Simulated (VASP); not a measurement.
Input of a VASP 6.6.1 run:

INCAR

```
SYSTEM = CoSi
PREC = Accurate
ENCUT = 520
EDIFF = 1E-6
ISMEAR = 0
SIGMA = 0.1
LREAL = .False.
LASPH = .True.
NELM = 80
ALGO = Normal
ISIF = 2
LWAVE = .False.
LCHARG = .False.
GGA = PS
NBANDS = 36
```

File KPOINTS:

```
regular mesh
0
Gamma
  8 8 8
  0 0 0
```

POSCAR

```
CoSi
1.0
    4.3415212242      0.0000000000      0.0000000000
    0.0000000000      4.3415212242      0.0000000000
    0.0000000000      0.0000000000      4.3415212242
Co Si
4 4
Direct
    0.1465607871      0.1465607871      0.1465607871
    0.3534392129      0.8534392129      0.6465607871
    0.6465607871      0.3534392129      0.8534392129
    0.8534392129      0.6465607871      0.3534392129
    0.8436434922      0.8436434922      0.8436434922
    0.6563565078      0.1563565078      0.3436434922
    0.3436434922      0.6563565078      0.1563565078
    0.1563565078      0.3436434922      0.6563565078
```

Potentials or basis: VASP PAW PBE potentials, release 64 (Co, Si).

Launch:

```bash
$ cat potpaw_PBE.64/Co/POTCAR potpaw_PBE.64/Si/POTCAR > POTCAR
$ mpirun -np 1 vasp_std > vasp.out
```

Estimate the band gap on the k mesh.

zero (bands 26 and 27 overlap by 0.24 eV).

Estimate the largest force.

0.005 eV/Å.

Estimate the pressure.

8.1 GPa.

Forces in eV/Å, atoms in the order of the input:
```
Co   0.003  0.003  0.003
Co  -0.003 -0.003  0.003
Co   0.003 -0.003 -0.003
Co  -0.003  0.003 -0.003
Si   0.003  0.003  0.003
Si  -0.003 -0.003  0.003
Si   0.003 -0.003 -0.003
Si  -0.003  0.003 -0.003
```

Caveat: the cell stands under pressure; the PAW data sets were made with another functional, which shifts forces and pressure a little; the run has no spin polarisation. Spin polarisation is off, so any magnetic state and its effect on volume and gap are missing.

Timing: the PBEsol single point behind this (8 atoms in its input) took 61 s (wall time) on one MPI rank of Intel Xeon Platinum 8488C (Sapphire Rapids). The host was shared with other jobs.
